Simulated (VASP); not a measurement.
Al: single point with PBE

Al, a slab with vacuum:

```xyz
4
Lattice="3.0029 0.0000 0.0000 -1.5014 2.6006 0.0000 0.0000 0.0000 27.8771" Properties=species:S:1:pos:R:3 pbc="T T T"
Al    0.0000    1.7337   14.8572
Al    3.0029    0.0000   17.1121
Al    1.5014    0.8669   19.3444
Al    0.0000    1.7337   21.5993
```

```yaml
Program: VASP 6.6.1
Task: single point
Functional: PBE
Potentials_or_basis: VASP PAW PBE potentials, release 64 (Al)
Cutoff: 400 eV
k_mesh: 15 × 15 × 1
Occupations: methfessel-paxton, width 0.1 eV
Spin: no spin polarisation
Dipole_correction: yes
Further_INCAR_settings: ALGO = Normal; EDIFF = 1e-06; NBANDS = 14; NELMDL = -8
```

- Band gap on the k mesh: zero (bands 6 and 7 overlap by 2.07 eV)

Levels at points of the mesh, in eV from the Fermi level:
```
           k point  band 2  band 3  band 4  band 5  band 6  band 7  band 8  band 9  band 10  band 11
(0.00, 0.00, 0.00)   -9.15   -7.41   -5.00   -2.67    0.38    2.75    3.84    4.12     4.90     5.03
```

It took 100 s on 1 thread of Intel Xeon 8481C, with other jobs on the host, peak memory 0.27 GiB.
